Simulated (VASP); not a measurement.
Crystal: SiRu (rocksalt type).

```
CELL_PARAMETERS angstrom
0.00000 2.44293 2.44293
2.44293 0.00000 2.44293
2.44293 2.44293 0.00000
ATOMIC_POSITIONS crystal
Ru 0.00000 0.00000 0.00000
Si 0.50000 0.50000 0.50000
```

Base run:

| Property | Result |
| --- | --- |
| Program | VASP 6.6.1 |
| Functional | PBE |
| Potentials or basis | VASP PAW PBE potentials, release 64 (Ru_pv, Si) |
| Cutoff | 400 eV |
| k mesh | 12 × 12 × 12 |
| Occupations | fermi-dirac, width 0.08 eV |
| Spin | no spin polarisation |

Its results: band gap on the k mesh zero (bands 9 and 10 overlap by 0.31 eV); pressure -0.3 GPa.

Q: The run is repeated on the same cell with these changes: cutoff from 400 eV to 500 eV; further incar settings from ALGO = Normal; EDIFF = 1e-08; NBANDS = 16 to ALGO = Normal; EDIFF = 1e-06; NBANDS = 16. What comes out?

A: Band gap on the k mesh zero (bands 9 and 10 overlap by 0.31 eV); pressure 0.1 GPa.

Of two timed runs behind this (inputs of 2 atoms), the shorter needed 19 s of wall time and the longer 26 s, on one MPI rank of AMD EPYC 7R13 (Zen 3). Among them: PBE single point, 26 s. Launch command: `mpirun -np 1 vasp_std > vasp.out`. The hosts were shared with other jobs, which can slow a run.
